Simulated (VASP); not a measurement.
# MoS2 (C2/m) in VASP: a series of runs, part 2 of 2

VASP 6.6.1.

## Step 3: Single point, PBE+D3(BJ) (atoms displaced along a vibrational mode, the cell strained)

The input, INCAR:

```
SYSTEM = MoS2
  ALGO = Normal
  EDIFF = 1E-6
  ENCUT = 520
  GGA = PE
  ISIF = 2
  ISMEAR = 0
  IVDW = 12
  LASPH = .TRUE.
  LCHARG = .FALSE.
  LREAL = .FALSE.
  LWAVE = .FALSE.
  NBANDS = 20
  NELM = 100
  PREC = Accurate
  SIGMA = 0.15
```

The input, KPOINTS:

```
k-points
0
G
  15 15 15
  0 0 0
```

The input, POSCAR:

```
MoS2
1.0
    1.5671157387      0.8731075793      5.9549887142
   -1.5671157387      0.8731075793      5.9549887142
    0.0000000000     -1.7462151586      5.9549887142
Mo S
1 2
Direct
    0.0000000000      0.0000000000      0.0000000000
    0.7688044826      0.7688044826      0.7315023783
    0.2311955174      0.2311955174      0.2684976217
```

Potentials or basis: VASP PAW PBE potentials, release 64 (Mo_sv, S).

Launch:

```bash
$ cat potpaw_PBE.64/Mo_sv/POTCAR potpaw_PBE.64/S/POTCAR > POTCAR
$ mpirun -np 1 vasp_std > vasp.out
```

OUTCAR:

```text
SYSTEM = MoS2
   EDIFF = 1E-6
   ENCUT = 520
   GGA = PE
   ISIF = 2
   ISMEAR = 0
   IVDW = 12
   LASPH = .TRUE.
   LREAL = .FALSE.
   NELM = 100
   PREC = Accurate
 IVDW          = 12

 ion  position               nearest neighbor table
   1  0.000  0.000  0.000-   2 2.32   3 2.32   2 2.43   2 2.43   3 2.43   3 2.43
   2  0.769  0.769  0.732-   1 2.32   1 2.43   1 2.43
   3  0.231  0.231  0.268-   1 2.32   1 2.43   1 2.43

  LATTYP: Found a base centered monoclinic cell.
 ALAT       =     5.2386454758
 B/A-ratio  =     0.5982904344
 C/A-ratio  =     1.1846069602
 COS(beta)  =    -0.2813872825

  Lattice vectors:

 A1 = (   1.5671157387,   2.6193227379,   0.0000000000)
 A2 = (  -1.5671157387,   2.6193227379,   0.0000000000)
 A3 = (   0.0000000000,  -1.7462151586,   5.9549887142)

Analysis of symmetry for initial positions (statically):
=====================================================================
 Subroutine PRICEL returns:
 Original cell was already a primitive cell.

 Routine SETGRP: Setting up the symmetry group for a
 base centered monoclinic supercell.

 Subroutine GETGRP returns: Found  4 space group operations
 (whereof  4 operations were pure point group operations)
 out of a pool of  4 trial point group operations.

The static configuration has the point symmetry C_2h.

Analysis of symmetry for dynamics (positions and initial velocities):
=====================================================================
 Subroutine PRICEL returns:
 Original cell was already a primitive cell.

 Routine SETGRP: Setting up the symmetry group for a
 base centered monoclinic supercell.

 Subroutine GETGRP returns: Found  4 space group operations
 (whereof  4 operations were pure point group operations)
 out of a pool of  4 trial point group operations.

The dynamic configuration has the point symmetry C_2h.

 Subroutine INISYM returns: Found  4 space group operations
 (whereof  4 operations are pure point group operations),
 and found     1 'primitive' translations

----------------------------------------------------------------------------------------

                                     Primitive cell

  volume of cell :      48.8879

  direct lattice vectors                    reciprocal lattice vectors
     1.567115739  0.873107579  5.954988714     0.319057481  0.190889039  0.055975477
    -1.567115739  0.873107579  5.954988714    -0.319057481  0.190889039  0.055975477
     0.000000000 -1.746215159  5.954988714     0.000000000 -0.381778078  0.055975477

  length of vectors
     6.219329479  6.219329479  6.205735892     0.375991430  0.375991430  0.385859760

  position of ions in fractional coordinates (direct lattice)
     0.000000000  0.000000000  0.000000000
     0.768804483  0.768804483  0.731502378
     0.231195517  0.231195517  0.268497622

  ion indices of the primitive-cell ions
   primitive index   ion index
                 1           1
                 2           2
                 3           3

----------------------------------------------------------------------------------------

 KPOINTS: k-points

Automatic generation of k-mesh.
 Grid dimensions read from file:
 generate k-points for:   15   15   15

 Generating k-lattice:

  Cartesian coordinates                     Fractional coordinates (reciprocal lattice)
     0.021270499  0.012725936  0.003731698     0.066666667  0.000000000  0.000000000
    -0.021270499  0.012725936  0.003731698     0.000000000  0.066666667  0.000000000
     0.000000000 -0.025451872  0.003731698     0.000000000  0.000000000  0.066666667

  Length of vectors
     0.025066095  0.025066095  0.025723984

  Shift w.r.t. Gamma in fractional coordinates (k-lattice)
     0.000000000  0.000000000  0.000000000

 Subroutine IBZKPT returns following result:
 ===========================================

 Found    904 irreducible k-points:

 Following reciprocal coordinates:
            Coordinates               Weight
  0.000000  0.000000  0.000000      1.000000
  0.066667  0.000000  0.000000      4.000000
  0.133333 -0.000000  0.000000      4.000000
  0.200000  0.000000  0.000000      4.000000
  0.266667 -0.000000  0.000000      4.000000
  0.333333 -0.000000  0.000000      4.000000
[... 16 lines left out ...]
  0.133333  0.133333  0.000000      2.000000
  0.200000  0.133333  0.000000      4.000000
 [... further k-points ...]
   k-points           NKPTS =    904   k-points in BZ     NKDIM =    904   number of bands    NBANDS=     20
   number of dos      NEDOS =    301   number of ions     NIONS =      3
   total plane-waves  NPLWV = 110592
   dimension x,y,z NGX =    48 NGY =   48 NGZ =   48
   dimension x,y,z NGXF=    96 NGYF=   96 NGZF=   96
   ions per type =               1   2
   NGX,Y,Z   is equivalent  to a cutoff of  12.83, 12.83, 12.86 a.u.
   NGXF,Y,Z  is equivalent  to a cutoff of  25.66, 25.66, 25.72 a.u.
 SYSTEM =  MoS2
   PREC   = accura    normal or accurate (medium, high low for compatibility)
   ISTART =      0    job   : 0-new  1-cont  2-samecut
   ICHARG =      2    charge: 1-file 2-atom 10-const
   ISPIN  =      1    spin polarized calculation?
   LNONCOLLINEAR =      F non collinear calculations
   LSORBIT =      F    spin-orbit coupling
   LASPH  =      T    aspherical Exc in radial PAW
   ENCUT  =  520.0 eV  38.22 Ry    6.18 a.u.  11.56 11.56 11.54*2*pi/ulx,y,z
   NELM   =    100;   NELMIN=  2; NELMDL= -5     # of ELM steps
   EDIFF  = 0.1E-05   stopping-criterion for ELM
   LREAL  =      F    real-space projection
   EDIFFG = 0.1E-04   stopping-criterion for IOM
   NSW    =      0    number of steps for IOM
   IBRION =     -1    ionic relax: 0-MD 1-quasi-New 2-CG
   NFREE  =      0    steps in history (QN), initial steepest desc. (CG)
   ISIF   =      2    stress and relaxation
   ISYM   =      2    0-nonsym 1-usesym 2-fastsym
   POTIM  = 0.5000    time-step for ionic-motion
   TEBEG  =    0.0;   TEEND  =   0.0 temperature during run
   PSTRESS=    0.0 pullay stress
   NELECT =      26.0000    total number of electrons
   NUPDOWN=      -1.0000    fix difference up-down
   EMIN   =  10.00;   EMAX   =-10.00  energy-range for DOS
   EFERMI =   0.00;   METHOD = LEGACY
   ISMEAR =     0;   SIGMA  =   0.15  broadening in eV -4-tet -1-fermi 0-gaus
   EFERMI_NEDOS =   21; number of points for ismear=-14 and -15
   IALGO  =     38    algorithm
   IMIX   =      4    mixing-type and parameters
     AMIX     =   0.40;   BMIX     =  1.00
     AMIX_MAG =   1.60;   BMIX_MAG =  1.00
  volume/ion in A,a.u.               =      16.30       109.97
  Fermi-wavevector in a.u.,A,eV,Ry     =   1.326373  2.506481 23.936251  1.759265
  Thomas-Fermi vector in A             =   2.455764
   LORBIT       =      0    0 simple, 1 ext, 2 COOP (PROOUT), +10 PAW based schemes
   GGA     = PE    functional components
   LHFCALC =     F    Hartree Fock is set to
   AEXX    =    0.0000 exact exchange contribution
   IVDW    =    12    specifies the selected vdW correction
   LEPSILON=     F    determine dielectric tensor
   LRPA    =     F    only Hartree local field effects (RPA)
 non-spin polarized calculation
 Gauss-broadening in eV      SIGMA  =   0.15
  energy-cutoff  :      520.00
  volume of cell :       48.89
 maximum number of plane-waves:      1336
   NGX = 23   NGY = 23   NGZ = 23

 number of electron      26.0000001 magnetization

 Free energy of the ion-electron system (eV)
  ---------------------------------------------------
  ext. energy  EPLUGINS =         0.00000000
  ---------------------------------------------------
  free energy    TOTEN  =       -20.77803658 eV

  energy without entropy =      -20.76915883  energy(sigma->0) =      -20.77359771

 E-fermi :   8.8812     XC(G=0): -11.3988

 val. band max:        8.8782257021   @ k =   0.2000   0.2000   0.2000
 cond. band min:       8.8814075560   @ k =  -0.2000   0.4000   0.1333
 fundamental gap:      0.0031818539
 Fermi energy:         8.8812374397

 k-point     1 :       0.0000    0.0000    0.0000
  band No.  band energies     occupation
      1     -52.7611      2.00000
      2     -26.9180      2.00000
      3     -26.6723      2.00000
      4     -26.6681      2.00000
      5      -6.6227      2.00000
      6      -4.8186      2.00000
[... 12 lines left out ...]
     19      16.3401      0.00000
[... 513 lines left out ...]
      4     -26.7093      2.00000
      5      -6.0368      2.00000
      6      -4.7228      2.00000
[... 12 lines left out ...]
     19      17.2401      0.00000
     20      18.3693      0.00000

 [... further k-points ...]

------------------------ aborting loop because EDIFF is reached ----------------------------------------

 Edisp (eV)   -1.39929

 E8    (eV) :    -0.5647

  FORCE on cell =-STRESS in cart. coord.  units (eV):
  Direction    XX          YY          ZZ          XY          YZ          ZX
  --------------------------------------------------------------------------------------
  -------------------------------------------------------------------------------------
  Total      -0.20871     4.13536     1.76383     0.00000    -2.55743     0.00000
  in kB      -6.84003   135.52620    57.80528     0.00000   -83.81352     0.00000
  external pressure =       62.16 kB  Pullay stress =        0.00 kB

 VOLUME and BASIS-vectors are now :
 -----------------------------------------------------------------------------
  energy-cutoff  :      520.00
  volume of cell :       48.89
      direct lattice vectors                 reciprocal lattice vectors
     1.567115739  0.873107579  5.954988714     0.319057481  0.190889039  0.055975477
    -1.567115739  0.873107579  5.954988714    -0.319057481  0.190889039  0.055975477
     0.000000000 -1.746215159  5.954988714     0.000000000 -0.381778078  0.055975477

 POSITION                                       TOTAL-FORCE (eV/Angst)
 -----------------------------------------------------------------------------------
      0.00000      0.00000      0.00000         0.000000      0.000000     -0.000000
      0.00000      0.06514     13.51253         0.000000     -0.845377      0.535591
      0.00000     -0.06514      4.35243         0.000000      0.845377     -0.535591
 -----------------------------------------------------------------------------------
    total drift:                               -0.000000      0.000000      0.000000

  FREE ENERGIE OF THE ION-ELECTRON SYSTEM (eV)
  ---------------------------------------------------
  free  energy   TOTEN  =       -22.1773301258 eV

  energy  without entropy=      -22.1684523790  energy(sigma->0) =      -22.17289125
```

OSZICAR:

```text
N       E                     dE             d eps       ncg     rms          rms(c)
DAV:   1     0.181216303139E+03    0.18122E+03   -0.13604E+04 36216   0.124E+03
DAV:   2    -0.149741573414E+02   -0.19619E+03   -0.19100E+03 43888   0.319E+02
DAV:   3    -0.220867596202E+02   -0.71126E+01   -0.70278E+01 44792   0.562E+01
DAV:   4    -0.221665088541E+02   -0.79749E-01   -0.79672E-01 43752   0.627E+00
DAV:   5    -0.221676257287E+02   -0.11169E-02   -0.11168E-02 45608   0.726E-01    0.259E+01
DAV:   6    -0.213142546779E+02    0.85337E+00   -0.13646E+01 38864   0.200E+01    0.102E+01
DAV:   7    -0.209642251349E+02    0.35003E+00   -0.68965E+00 37496   0.134E+01    0.695E+00
DAV:   8    -0.207773932866E+02    0.18683E+00   -0.10594E+00 39128   0.548E+00    0.204E+00
DAV:   9    -0.207795851751E+02   -0.21919E-02   -0.31398E-02 43104   0.113E+00    0.724E-01
DAV:  10    -0.207780571668E+02    0.15280E-02   -0.11108E-02 40352   0.660E-01    0.139E-01
DAV:  11    -0.207780554656E+02    0.17012E-05   -0.56604E-04 41880   0.157E-01    0.558E-02
DAV:  12    -0.207780299464E+02    0.25519E-04   -0.72880E-05 40600   0.533E-02    0.192E-02
DAV:  13    -0.207780366319E+02   -0.66856E-05   -0.14975E-05 41088   0.216E-02    0.845E-03
DAV:  14    -0.207780365786E+02    0.53318E-07   -0.99086E-07 26572   0.642E-03
   1 F= -.22177330E+02 E0= -.22172891E+02  d E =-.887775E-02
```

stdout:

```text
POSCAR found type information on POSCAR MoS
 POSCAR found :  2 types and       3 ions
 scaLAPACK will be used
 LDA part: xc-table for (Slater+PW92), standard interpolation
 POSCAR, INCAR and KPOINTS ok, starting setup
 FFT: planning ... GRIDC
 FFT: planning ... GRID_SOFT
 FFT: planning ... GRID
 WAVECAR not read
 entering main loop
```

It took 38 min on 1 thread of Intel Xeon Platinum 8375C at 2.90GHz (Ice Lake), shared host; peak memory 0.95 GiB.

Results:

| Item | Value |
| --- | --- |
| Free energy | -22.1773 eV |
| Pressure | 6.2 GPa |
| Largest force | 1.001 eV/Å |
| Band gap on the k mesh | zero (bands 13 and 14 overlap by 0.48 eV) |
| Dispersion energy per atom | -0.466 eV |

Forces in eV/Å, atoms in the order of the input:
```
Mo   0.000  0.000  0.000
S    0.000 -0.845  0.536
S    0.000  0.845 -0.536
```

Stress tensor (GPa, compression positive):
```
-0.68  0.00  0.00
 0.00 13.55 -8.38
 0.00 -8.38  5.78
```

Levels at points of the mesh, in eV from the Fermi level:
| k point | band 11 | band 12 | band 13 | band 14 | band 15 | band 16 |
| --- | --- | --- | --- | --- | --- | --- |
| (0.00, 0.00, 0.00) | -1.54 | -0.81 | -0.70 | 0.04 | 0.34 | 3.07 |

Caveat: the cell differs from its parent crystal (atoms displaced along a vibrational mode, the cell strained); the stress differs along the axes, from -1 to 14 GPa; forces of over 1 eV/Å act on the atoms, so gaps and moduli don't describe the material at rest.
